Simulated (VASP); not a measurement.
# K3TeH (Pm-3m) in VASP: single point with PBE

Aim: the single point of K3TeH with PBE.

Program: VASP 6.6.1. These are calculated values, not measurements. Logs are shortened: lines on timing, memory, paths and dates and some standing lists are left out, and cuts for length are marked.

### Step 1. The cell of the first run

Symmetry: Pm-3m, No. 221, cubic system. Conventional cell: a = 5.387 Å, b = 5.387 Å, c = 5.387 Å, α = 90.00°, β = 90.00°, γ = 90.00°. K (site symmetry 4/mmm) has 2 H at 2.69 Å within 3.6 Å. Within 5.0 Å of Te (site symmetry m-3m) lie 12 K at 3.81 Å and 8 H at 4.66 Å. H (site symmetry m-3m) has 6 K at 2.69 Å within 3.6 Å.

The cell was generated, and may not be a known phase.

### Step 2. Single point, PBE

INCAR reads:

```
SYSTEM = K3TeH
PREC = Accurate
ENCUT = 500
EDIFF = 1E-6
ISMEAR = 0
SIGMA = 0.02
LREAL = .False.
LASPH = .True.
NELM = 120
ALGO = Normal
ISIF = 2
LWAVE = .False.
LCHARG = .True.
GGA = PE
LELF = .True.
LVHAR = .True.
NBANDS = 25
GGA_COMPAT = .False.
```

KPOINTS reads:

```
Automatic mesh
0
Gamma
  4 4 4
  0 0 0
```

POSCAR reads:

```
K3TeH
1.0
    5.3866578136      0.0000000000      0.0000000000
    0.0000000000      5.3866578136      0.0000000000
    0.0000000000      0.0000000000      5.3866578136
K Te H
3 1 1
Direct
    0.5000000000      0.0000000000      0.5000000000
    0.5000000000      0.5000000000      0.0000000000
    0.0000000000      0.5000000000      0.5000000000
    0.0000000000      0.0000000000      0.0000000000
    0.5000000000      0.5000000000      0.5000000000
```

Potentials or basis: VASP PAW PBE potentials, release 64 (K_sv, Te, H).

Launch:

```sh
$ cat potpaw_PBE.64/K_sv/POTCAR potpaw_PBE.64/Te/POTCAR potpaw_PBE.64/H/POTCAR > POTCAR
$ mpirun -np 1 vasp_std > vasp.out
```

OUTCAR:

```text
SYSTEM = K3TeH
   PREC = Accurate
   ENCUT = 500
   EDIFF = 1E-6
   ISMEAR = 0
   LREAL = .False.
   LASPH = .True.
   NELM = 120
   ISIF = 2
   GGA = PE

 ion  position               nearest neighbor table
   1  0.500  0.000  0.500-   2 3.81   3 3.81   2 3.81   2 3.81   3 3.81   2 3.81   3 3.81   3 3.81

   2  0.500  0.500  0.000-   1 3.81   3 3.81   1 3.81   3 3.81   1 3.81   1 3.81   3 3.81   3 3.81

   3  0.000  0.500  0.500-   1 3.81   2 3.81   2 3.81   1 3.81   1 3.81   2 3.81   2 3.81   1 3.81

   4  0.000  0.000  0.000-
   5  0.500  0.500  0.500-

  LATTYP: Found a simple cubic cell.
 ALAT       =     5.3866578136

  Lattice vectors:

 A1 = (   5.3866578136,   0.0000000000,   0.0000000000)
 A2 = (   0.0000000000,   5.3866578136,   0.0000000000)
 A3 = (   0.0000000000,   0.0000000000,   5.3866578136)

Analysis of symmetry for initial positions (statically):
=====================================================================
 Subroutine PRICEL returns:
 Original cell was already a primitive cell.

 Routine SETGRP: Setting up the symmetry group for a
 simple cubic supercell.

 Subroutine GETGRP returns: Found 48 space group operations
 (whereof 48 operations were pure point group operations)
 out of a pool of 48 trial point group operations.

The static configuration has the point symmetry O_h .

Analysis of symmetry for dynamics (positions and initial velocities):
=====================================================================
 Subroutine PRICEL returns:
 Original cell was already a primitive cell.

 Routine SETGRP: Setting up the symmetry group for a
 simple cubic supercell.

 Subroutine GETGRP returns: Found 48 space group operations
 (whereof 48 operations were pure point group operations)
 out of a pool of 48 trial point group operations.

The dynamic configuration has the point symmetry O_h .

 Subroutine INISYM returns: Found 48 space group operations
 (whereof 48 operations are pure point group operations),
 and found     1 'primitive' translations

----------------------------------------------------------------------------------------

                                     Primitive cell

  volume of cell :     156.2997

  direct lattice vectors                    reciprocal lattice vectors
     5.386657814  0.000000000  0.000000000     0.185643869  0.000000000  0.000000000
     0.000000000  5.386657814  0.000000000     0.000000000  0.185643869  0.000000000
     0.000000000  0.000000000  5.386657814     0.000000000  0.000000000  0.185643869

  length of vectors
     5.386657814  5.386657814  5.386657814     0.185643869  0.185643869  0.185643869

  position of ions in fractional coordinates (direct lattice)
     0.500000000  0.000000000  0.500000000
     0.500000000  0.500000000  0.000000000
     0.000000000  0.500000000  0.500000000
     0.000000000  0.000000000  0.000000000
     0.500000000  0.500000000  0.500000000

  ion indices of the primitive-cell ions
   primitive index   ion index
                 1           1
                 2           2
                 3           3
                 4           4
                 5           5

----------------------------------------------------------------------------------------

 KPOINTS: Automatic mesh

Automatic generation of k-mesh.
 Grid dimensions read from file:
 generate k-points for:    4    4    4

 Generating k-lattice:

  Cartesian coordinates                     Fractional coordinates (reciprocal lattice)
     0.046410967  0.000000000  0.000000000     0.250000000  0.000000000  0.000000000
     0.000000000  0.046410967  0.000000000     0.000000000  0.250000000  0.000000000
     0.000000000  0.000000000  0.046410967     0.000000000  0.000000000  0.250000000

  Length of vectors
     0.046410967  0.046410967  0.046410967

  Shift w.r.t. Gamma in fractional coordinates (k-lattice)
     0.000000000  0.000000000  0.000000000

 Subroutine IBZKPT returns following result:
 ===========================================

 Found     10 irreducible k-points:

 Following reciprocal coordinates:
            Coordinates               Weight
  0.000000  0.000000  0.000000      1.000000
  0.250000  0.000000  0.000000      6.000000
  0.500000  0.000000  0.000000      3.000000
  0.250000  0.250000  0.000000     12.000000
  0.500000  0.250000  0.000000     12.000000
  0.500000  0.500000  0.000000      3.000000
  0.250000  0.250000  0.250000      8.000000
  0.500000  0.250000  0.250000     12.000000
  0.500000  0.500000  0.250000      6.000000
  0.500000  0.500000  0.500000      1.000000
   k-points           NKPTS =     10   k-points in BZ     NKDIM =     10   number of bands    NBANDS=     25
   number of dos      NEDOS =    301   number of ions     NIONS =      5
   total plane-waves  NPLWV =  64000
   dimension x,y,z NGX =    40 NGY =   40 NGZ =   40
   dimension x,y,z NGXF=    80 NGYF=   80 NGZF=   80
   ions per type =               3   1   1
   NGX,Y,Z   is equivalent  to a cutoff of  12.35, 12.35, 12.35 a.u.
   NGXF,Y,Z  is equivalent  to a cutoff of  24.69, 24.69, 24.69 a.u.
 SYSTEM =  K3TeH
   PREC   = accura    normal or accurate (medium, high low for compatibility)
   ISTART =      0    job   : 0-new  1-cont  2-samecut
   ICHARG =      2    charge: 1-file 2-atom 10-const
   ISPIN  =      1    spin polarized calculation?
   LNONCOLLINEAR =      F non collinear calculations
   LSORBIT =      F    spin-orbit coupling
   LASPH  =      T    aspherical Exc in radial PAW
   ENCUT  =  500.0 eV  36.75 Ry    6.06 a.u.   9.82  9.82  9.82*2*pi/ulx,y,z
   NELM   =    120;   NELMIN=  2; NELMDL= -5     # of ELM steps
   EDIFF  = 0.1E-05   stopping-criterion for ELM
   LREAL  =      F    real-space projection
   EDIFFG = 0.1E-04   stopping-criterion for IOM
   NSW    =      0    number of steps for IOM
   IBRION =     -1    ionic relax: 0-MD 1-quasi-New 2-CG
   NFREE  =      0    steps in history (QN), initial steepest desc. (CG)
   ISIF   =      2    stress and relaxation
   ISYM   =      2    0-nonsym 1-usesym 2-fastsym
   POTIM  = 0.5000    time-step for ionic-motion
   TEBEG  =    0.0;   TEEND  =   0.0 temperature during run
   PSTRESS=    0.0 pullay stress
   NELECT =      34.0000    total number of electrons
   NUPDOWN=      -1.0000    fix difference up-down
   EMIN   =  10.00;   EMAX   =-10.00  energy-range for DOS
   EFERMI =   0.00;   METHOD = LEGACY
   ISMEAR =     0;   SIGMA  =   0.02  broadening in eV -4-tet -1-fermi 0-gaus
   EFERMI_NEDOS =   21; number of points for ismear=-14 and -15
   IALGO  =     38    algorithm
   IMIX   =      4    mixing-type and parameters
     AMIX     =   0.40;   BMIX     =  1.00
     AMIX_MAG =   1.60;   BMIX_MAG =  1.00
  volume/ion in A,a.u.               =      31.26       210.95
  Fermi-wavevector in a.u.,A,eV,Ry     =   0.984574  1.860575 13.189300  0.969386
  Thomas-Fermi vector in A             =   2.115817
   LORBIT       =      0    0 simple, 1 ext, 2 COOP (PROOUT), +10 PAW based schemes
   GGA     = PE    functional components
   LHFCALC =     F    Hartree Fock is set to
   AEXX    =    0.0000 exact exchange contribution
   IVDW    =     0    specifies the selected vdW correction
   LEPSILON=     F    determine dielectric tensor
   LRPA    =     F    only Hartree local field effects (RPA)
 non-spin polarized calculation
 Gauss-broadening in eV      SIGMA  =   0.02
  energy-cutoff  :      500.00
  volume of cell :      156.30
 maximum number of plane-waves:      3984
 NGX is ok and might be reduce to    40

 number of electron      34.0000008 magnetization

 Free energy of the ion-electron system (eV)
  ---------------------------------------------------
  ext. energy  EPLUGINS =         0.00000000
  ---------------------------------------------------
  free energy    TOTEN  =       -13.16551256 eV

  energy without entropy =      -13.16551256  energy(sigma->0) =      -13.16551256

 E-fermi :   0.5766     XC(G=0):  -7.6404

 val. band max:        0.4226665803   @ k =   0.0000   0.0000   0.0000
 cond. band min:       3.4090540372   @ k =   0.5000   0.5000   0.5000
 fundamental gap:      2.9863874569
 Fermi energy:         0.5766057693

 k-point     1 :       0.0000    0.0000    0.0000
  band No.  band energies     occupation
      1     -29.4590      2.00000
      2     -29.4002      2.00000
      3     -29.4002      2.00000
      4     -13.1010      2.00000
      5     -13.1010      2.00000
      6     -13.1010      2.00000
[... 17 lines left out ...]
     24       7.5041      0.00000
     25       7.5041      0.00000

 k-point     2 :       0.2500    0.0000    0.0000
  band No.  band energies     occupation
      1     -29.4514      2.00000
      2     -29.4076      2.00000
      3     -29.4001      2.00000
      4     -13.0742      2.00000
      5     -13.0742      2.00000
      6     -13.0680      2.00000
[... 17 lines left out ...]
     24       6.9874      0.00000
     25       7.2801      0.00000

 k-point     3 :       0.5000    0.0000    0.0000
  band No.  band energies     occupation
      1     -29.4393      2.00000
      2     -29.4196      2.00000
      3     -29.4000      2.00000
      4     -13.0367      2.00000
      5     -13.0367      2.00000
      6     -12.9923      2.00000
[... 17 lines left out ...]
     24       6.5379      0.00000
     25       7.0362      0.00000

 k-point     4 :       0.2500    0.2500    0.0000
  band No.  band energies     occupation
      1     -29.4447      2.00000
      2     -29.4098      2.00000
      3     -29.4043      2.00000
      4     -13.1030      2.00000
      5     -13.0463      2.00000
      6     -13.0038      2.00000
[... 17 lines left out ...]
     24       6.1222      0.00000
     25       6.7369      0.00000

 k-point     5 :       0.5000    0.2500    0.0000
  band No.  band energies     occupation
      1     -29.4334      2.00000
      2     -29.4195      2.00000
      3     -29.4057      2.00000
      4     -13.0709      2.00000
      5     -13.0562      2.00000
      6     -13.0046      2.00000
[... 17 lines left out ...]
     24       6.1647      0.00000
     25       6.3371      0.00000

 k-point     6 :       0.5000    0.5000    0.0000
  band No.  band energies     occupation
      1     -29.4195      2.00000
      2     -29.4194      2.00000
      3     -29.4194      2.00000
      4     -13.0977      2.00000
      5     -13.0972      2.00000
      6     -12.9445      2.00000
[... 17 lines left out ...]
     24       6.0011      0.00000
     25       6.9232      0.00000

 k-point     7 :       0.2500    0.2500    0.2500
  band No.  band energies     occupation
      1     -29.4391      2.00000
      2     -29.4097      2.00000
      3     -29.4097      2.00000
      4     -13.1416      2.00000
      5     -13.0192      2.00000
      6     -13.0192      2.00000
[... 17 lines left out ...]
     24       6.4597      0.00000
     25       7.0113      0.00000

 k-point     8 :       0.5000    0.2500    0.2500
  band No.  band energies     occupation
      1     -29.4292      2.00000
      2     -29.4194      2.00000
      3     -29.4096      2.00000
      4     -13.1470      2.00000
      5     -13.0601      2.00000
      6     -13.0335      2.00000
[... 17 lines left out ...]
     24       6.8248      0.00000
     25       7.1968      0.00000

 k-point     9 :       0.5000    0.5000    0.2500
  band No.  band energies     occupation
      1     -29.4193      2.00000
      2     -29.4192      2.00000
      3     -29.4192      2.00000
      4     -13.1885      2.00000
      5     -13.0910      2.00000
      6     -13.0415      2.00000
[... 17 lines left out ...]
     24       6.8960      0.00000
     25       7.3010      0.00000

 k-point    10 :       0.5000    0.5000    0.5000
  band No.  band energies     occupation
      1     -29.4191      2.00000
      2     -29.4191      2.00000
      3     -29.4191      2.00000
      4     -13.2477      2.00000
      5     -13.0848      2.00000
      6     -13.0848      2.00000
[... 17 lines left out ...]
     24       7.3375      0.00000
     25       7.3380      0.00000

------------------------ aborting loop because EDIFF is reached ----------------------------------------

  FORCE on cell =-STRESS in cart. coord.  units (eV):
  Direction    XX          YY          ZZ          XY          YZ          ZX
  --------------------------------------------------------------------------------------
  -------------------------------------------------------------------------------------
  Total        0.0489132      0.0489132      0.0489132      0.0000000      0.0000000      0.0000000
  in kB        0.5013928      0.5013928      0.5013928      0.0000000      0.0000000      0.0000000
  external PRESSURE =       0.5013928 kB  Pullay stress =       0.0000000 kB

 VOLUME and BASIS-vectors are now :
 -----------------------------------------------------------------------------
  energy-cutoff  :      500.00
  volume of cell :      156.30
      direct lattice vectors                 reciprocal lattice vectors
     5.386657814  0.000000000  0.000000000     0.185643869  0.000000000  0.000000000
     0.000000000  5.386657814  0.000000000     0.000000000  0.185643869  0.000000000
     0.000000000  0.000000000  5.386657814     0.000000000  0.000000000  0.185643869

 POSITION                                       TOTAL-FORCE (eV/Angst)
 -----------------------------------------------------------------------------------
      2.69333      0.00000      2.69333         0.000000      0.000000      0.000000
      2.69333      2.69333      0.00000         0.000000      0.000000      0.000000
      0.00000      2.69333      2.69333         0.000000      0.000000      0.000000
      0.00000      0.00000      0.00000         0.000000      0.000000      0.000000
      2.69333      2.69333      2.69333         0.000000      0.000000      0.000000
 -----------------------------------------------------------------------------------
    total drift:                               -0.000000     -0.000000     -0.000000

  FREE ENERGIE OF THE ION-ELECTRON SYSTEM (eV)
  ---------------------------------------------------
  free  energy   TOTEN  =       -13.1655125554 eV

  energy  without entropy=      -13.1655125554  energy(sigma->0) =      -13.16551256
```

It took 33 s on 1 thread of Intel Xeon 8481C, shared host; peak memory 0.25 GiB.

Results:

| Property | Result |
| --- | --- |
| Free energy | -13.1655 eV |
| Pressure | 0.1 GPa |
| Band gap on the k mesh | 2.99 eV (least direct gap 3.05 eV) |

Levels at points of the mesh, in eV from the valence-band top:
```
           k point  band 14  band 15  band 16  band 17  band 18  band 19  band 20  band 21
(0.00, 0.00, 0.00)    -1.98     0.00     0.00     0.00     3.05     3.42     3.42     4.78
(0.50, 0.00, 0.00)    -1.86    -0.70    -0.11    -0.11     3.22     4.28     5.10     5.10
(0.50, 0.50, 0.00)    -1.18    -0.85    -0.85    -0.17     4.70     4.70     4.74     4.86
(0.50, 0.50, 0.50)    -0.75    -0.49    -0.49    -0.49     2.99     2.99     2.99     5.76
```

Caveat: spin-orbit coupling is left out, which moves the levels of the heavy elements. A k mesh can miss the band edges.
